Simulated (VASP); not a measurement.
Set up this calculation in VASP 6.6.1, as the native input.

- Task: single point
- Functional: PBE
- Potentials or basis: VASP PAW PBE potentials, release 64 (B, N)
- Cutoff: 520 eV
- k mesh: 10 × 10 × 2
- Occupations: gaussian, width 0.05 eV
- Spin: no spin polarisation
- Dipole correction: no
- Further INCAR settings: ALGO = Normal; EDIFF = 1e-07; NBANDS = 36; ISYM = 0

The structure of BN lies in POSCAR:

```
BN
1.0
    1.8123485118     -1.8123485118      0.0000000000
    1.8123485118      0.0000000000     -1.8123485118
    8.1555683033      6.3432197915      7.2493940474
B N
6 6
Direct
    0.8021000000      0.0000000000      0.3958000000
    0.2187666667      0.3333333333      0.2291333333
    0.3854333333      0.6666666667      0.5624666667
    0.5521000000      1.0000000000      0.8958000000
   -0.0312333333      0.3333333333      0.7291333333
    0.6354333333      0.6666666667      0.0624666667
    0.4479333333      0.6666666667      0.4374666667
   -0.1354000000      0.0000000000      0.2708000000
    0.0312666667      0.3333333333      0.6041333333
    0.1979333333      0.6666666667      0.9374666667
   -0.3854000000      0.0000000000      0.7708000000
    0.2812666667      0.3333333333      0.1041333333
```

This cell differs from its parent crystal: the part above a cut slid along it.

These files were run (other wordings do the same):

INCAR

```
ALGO     = Normal         # electronic algorithm
EDIFF    = 1E-7           # SCF threshold, eV
ENCUT    = 520            # plane-wave cutoff, eV
GGA      = PE             # functional
ISIF     = 2              # what is computed and relaxed
ISMEAR   = 0              # smearing method
ISYM     = 0            
LASPH    = True           # aspherical terms in the spheres
LCHARG   = False          # write CHGCAR
LREAL    = False          # projectors in reciprocal space
LWAVE    = False          # write WAVECAR
NBANDS   = 36             # bands
NELM     = 80             # most SCF steps
PREC     = Accurate       # precision mode
SIGMA    = 0.05           # smearing width, eV
```

KPOINTS

```
k-points
0
Gamma
  10 10 2
```

Potentials or basis: VASP PAW PBE potentials, release 64 (B, N).

Command:

```bash
$ cat potpaw_PBE.64/B/POTCAR potpaw_PBE.64/N/POTCAR > POTCAR
$ mpirun -np 1 vasp_std > vasp.out
```

It gave:

```yaml
Pressure: 1.3 GPa
Largest_force: 2.177 eV/Å
Band_gap_on_the_k_mesh: 2.85 eV (least direct gap 3.98 eV)
```

Caveat: the cell differs from its parent crystal (the part above a cut slid along it); the stress differs along the axes, from -5 to 14 GPa; forces of over 1 eV/Å act on the atoms, so gaps and moduli don't describe the material at rest.

It took 4.8 min on 1 thread of Intel(R) Xeon(R) Platinum 8488C (Sapphire Rapids), on a shared host, peak memory 0.31 GiB.
